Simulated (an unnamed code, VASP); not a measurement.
**Two plane-wave programs on AlHgSe2**

```
Al Hg Se
1.0
     3.78340    0.00000    0.00000
    -1.89170    3.27652    0.00000
     0.00000    0.00000    7.43208
Al Hg Se
1 1 2
Direct
  0.00000 0.00000 0.50000
  0.00000 0.00000 0.00000
  0.33333 0.66667 0.68866
  0.66667 0.33333 0.31134
```

Alike in both runs: task relaxation of cell and atoms; functional PBE; k mesh 15 × 15 × 6; occupations gaussian, width 0.1 eV; no spin polarisation.

|  | VASP | unnamed code |
| --- | --- | --- |
| version | VASP 6.6.1 | unnamed code |
| potentials or method | VASP PAW PBE potentials, release 64 (Al, Hg, Se) | scalar-relativistic, plane waves, PAW |
| plane-wave cutoff (eV) | 600 | 420 |
| valence electrons in the cell | 27 | 55 |

|  | VASP | unnamed code | unnamed code less VASP |
| --- | --- | --- | --- |
| gap on the k mesh at the Fermi level, each at its own relaxed structure (eV) | none | none | - |
| relaxed volume (Å³/atom) | 23.13 | 23.03 | -0.092 |
| relaxed length of the cell vector where the two differ most in proportion (Å) | 7.484 | 7.455 | -0.0288 |

A gap of «none» marks a metal or a gap that the smearing closes. VASP's potentials hold 27 valence electrons a cell and the unnamed code's 55, so a difference there can come from the potentials and not from the codes.

Spin-orbit coupling is off throughout.

How long it took:

|  | VASP | unnamed code |
| --- | --- | --- |
| wall time | not given | 101 s |
| run on | 1 core | 1 thread |
| processor | Intel Xeon Platinum 8488C (Sapphire Rapids) | Arm Neoverse V1 |
| launch command | `mpirun -np 1 vasp_std > vasp.out` | `dft run input.yaml --threads 1 --pin off --max-ram 2048MiB --backend cpu --events-out ev --progress --plain --runs-dir out` |

Each time is that of a single run on a host shared with other jobs, which can slow it. The unnamed code's time covers its whole relaxation, of 4 steps. The unnamed code was a development build. These times show the scale of the cost.
